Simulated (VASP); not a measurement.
Wanted: the native input for a VASP 6.6.1 run.

```
Task                    : single point
Functional              : PBEsol
Potentials or basis     : VASP PAW PBE potentials, release 64 (Cu, As)
Cutoff                  : 520 eV
k mesh                  : 10 × 10 × 6
Occupations             : gaussian, width 0.1 eV
Spin                    : no spin polarisation
Dipole correction       : no
k mesh for the DOS      : 15 × 15 × 9
Occupations for the DOS : tetrahedron
Further INCAR settings  : ALGO = Fast; EDIFF = 1e-06; NBANDS = 36
```

The system is Cu2As.

```
CELL_PARAMETERS angstrom
3.74576 0.00000 0.00000
0.00000 3.74576 0.00000
0.00000 0.00000 5.84883
ATOMIC_POSITIONS crystal
Cu 0.00000 0.00000 0.00000
Cu 0.50000 0.50000 0.00000
Cu 0.00000 0.50000 0.29798
Cu 0.50000 0.00000 0.70202
As 0.00000 0.50000 0.70932
As 0.50000 0.00000 0.29068
```

The input as run:

POSCAR

```
Cu2As
1.0
    3.7457559366      0.0000000000      0.0000000000
    0.0000000000      3.7457559366      0.0000000000
    0.0000000000      0.0000000000      5.8488324632
Cu As
4 2
Direct
    0.0000000000      0.0000000000      0.0000000000
    0.5000000000      0.5000000000      0.0000000000
    0.0000000000      0.5000000000      0.2979827099
    0.5000000000      0.0000000000      0.7020172901
    0.0000000000      0.5000000000      0.7093186455
    0.5000000000      0.0000000000      0.2906813545
```

INCAR.step1

```
SYSTEM = Cu2As
PREC = Accurate
ENCUT = 520
EDIFF = 1E-6
ISMEAR = 0
SIGMA = 0.1
LREAL = .False.
LASPH = .True.
NELM = 100
ALGO = Fast
ISIF = 2
LWAVE = .False.
LCHARG = .True.
LMAXMIX = 4
GGA = PS
NBANDS = 36
```

KPOINTS.step1

```
regular mesh
0
Gamma
  10 10 6
  0 0 0
```

INCAR.step2

```
SYSTEM = Cu2As
PREC = Accurate
ENCUT = 520
EDIFF = 1E-6
ISMEAR = -5
SIGMA = 0.1
LREAL = .False.
LASPH = .True.
NELM = 100
ALGO = Fast
ISIF = 2
LWAVE = .False.
LCHARG = .False.
LMAXMIX = 4
GGA = PS
LORBIT = 11
NBANDS = 36
NEDOS = 1001
ICHARG = 11
```

KPOINTS.step2

```
regular mesh
0
Gamma
  15 15 9
  0 0 0
```

Potentials or basis: VASP PAW PBE potentials, release 64 (Cu, As).

The run is started by

```console
$ cat potpaw_PBE.64/Cu/POTCAR potpaw_PBE.64/As/POTCAR > POTCAR
$ cp INCAR.step1 INCAR
$ cp KPOINTS.step1 KPOINTS
$ mpirun -np 1 vasp_std > vasp.out
$ cp INCAR.step2 INCAR
$ cp KPOINTS.step2 KPOINTS
$ mpirun -np 1 vasp_std > vasp.out
```

It gave:

```yaml
Valence_electrons_inside_the_program's_atomic_spheres: Cu 10.06, 10.00 (each value once); As 2.75
```

It took 4.2 min on 1 thread of Intel(R) Xeon(R) 6975P-C (Granite Rapids), on a shared host, peak memory 0.48 GiB.
